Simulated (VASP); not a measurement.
A run of VASP 6.6.1:

File POSCAR:

```
Os
1.0
    4.8787060229      0.0000000000      0.0000000000
    0.0000000000      4.8787060229      0.0000000000
    0.0000000000      0.0000000000      4.8787060229
Os
8
Direct
    0.0000000000      0.0000000000      0.0000000000
    0.5000000000      0.5000000000      0.5000000000
    0.2500000000      0.0000000000      0.5000000000
    0.7500000000      0.0000000000      0.5000000000
    0.5000000000      0.2500000000      0.0000000000
    0.5000000000      0.7500000000      0.0000000000
    1.0000000000      0.5000000000      0.2500000000
    1.0000000000      0.5000000000      0.7500000000
```

The input INCAR.step1:

```
  ALGO = Normal
  EDIFF = 1E-4
  ENCUT = 520
  GGA = PE
  ISMEAR = -1
  LASPH = True
  LCHARG = False
  LREAL = False
  LWAVE = True
  NBANDS = 42
  NELM = 80
  PREC = Accurate
  SIGMA = 0.1
```

Contents of INCAR.step2:

```
  ALGO = Normal
  EDIFF = 1E-6
  ENCUT = 520
  ISIF = 2
  ISMEAR = -1
  ISTART = 1
  LASPH = True
  LCHARG = False
  LMIXTAU = True
  LREAL = False
  LWAVE = False
  METAGGA = R2SCAN
  NBANDS = 42
  NELM = 80
  PREC = Accurate
  SIGMA = 0.1
```

File KPOINTS:

```
k-points
0
Gamma
  5 5 5
```

Potentials or basis: VASP PAW PBE potentials, release 64 (Os).

Command:

```console
$ cat potpaw_PBE.64/Os/POTCAR > POTCAR
$ cp INCAR.step1 INCAR
$ mpirun -np 1 vasp_std > vasp.out
$ cp INCAR.step2 INCAR
$ mpirun -np 1 vasp_std > vasp.out
```

Hardware: 1 thread of Intel Xeon 8481C, on a shared host.

Problem. Estimate the wall time of this run.

Solution. Wall time 110 s on 1 thread of Intel Xeon 8481C, on a shared host, peak memory 0.23 GiB. Counts: k points 10.
